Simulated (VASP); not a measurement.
Wanted: the native input for a VASP 6.6.1 run.

```yaml
Task: relaxation of cell and atoms
Functional: LDA
Potentials_or_basis: VASP PAW LDA potentials, release 64 (Sn_d, O)
Cutoff: 600 eV
k_mesh: 10 × 10 × 8
Occupations: gaussian, width 0.1 eV
Spin: no spin polarisation
Dipole_correction: no
Further_INCAR_settings: ALGO = Normal; EDIFF = 1e-07; IBRION = 2; EDIFFG = -0.002; NSW = 100; ISIF = 3
```

The structure of SnO lies in POSCAR:

```
SnO
1.0
    3.7622997308      0.0000000000      0.0000000000
    0.0000000000      3.7622997308      0.0000000000
    0.0000000000      0.0000000000      4.6713408384
Sn O
2 2
Direct
    0.5000000000      0.0000000000      0.2457968941
    0.0000000000      0.5000000000      0.7542031059
    0.0000000000      0.0000000000      0.0000000000
    0.5000000000      0.5000000000      0.0000000000
```

The input as run:

INCAR

```
SYSTEM = SnO
PREC = Accurate
ENCUT = 600
EDIFF = 1E-7
ISMEAR = 0
SIGMA = 0.1
LREAL = .False.
LASPH = .True.
NELM = 120
ALGO = Normal
ISIF = 3
LWAVE = .False.
LCHARG = .False.
IBRION = 2
NSW = 100
EDIFFG = -0.002
GGA_COMPAT = .False.
NELMIN = 4
```

KPOINTS

```
regular mesh
0
Gamma
  10 10 8
  0 0 0
```

Potentials or basis: VASP PAW LDA potentials, release 64 (Sn_d, O).

Run with:

```bash
$ cat potpaw_LDA.64/Sn_d/POTCAR potpaw_LDA.64/O/POTCAR > POTCAR
$ mpirun -np 1 vasp_std > vasp.out
```

It gave:

```json
{
  "Relaxed volume": "16.45 Å³/atom",
  "Relaxed cell": "a = 3.767 Å, b = 3.767 Å, c = 4.637 Å, α = 90.00°, β = 90.00°, γ = 90.00°",
  "Space group after relaxing (to 0.1 Å)": "P4/nmm (No. 129)",
  "Energy gained by relaxing": "0.2 meV/atom",
  "Ionic steps": "10",
  "Pressure after relaxing": "0.0 GPa",
  "Band gap on the k mesh": "zero (bands 20 and 21 overlap by 0.27 eV)"
}
```

Caveat: semilocal functionals underestimate gaps, and a narrow one can read as zero; spin-orbit coupling is left out, which moves the levels of the heavy elements.

Wall time 25 min on 1 thread of Intel Xeon 8259CL (shared host), peak memory 0.3 GiB.
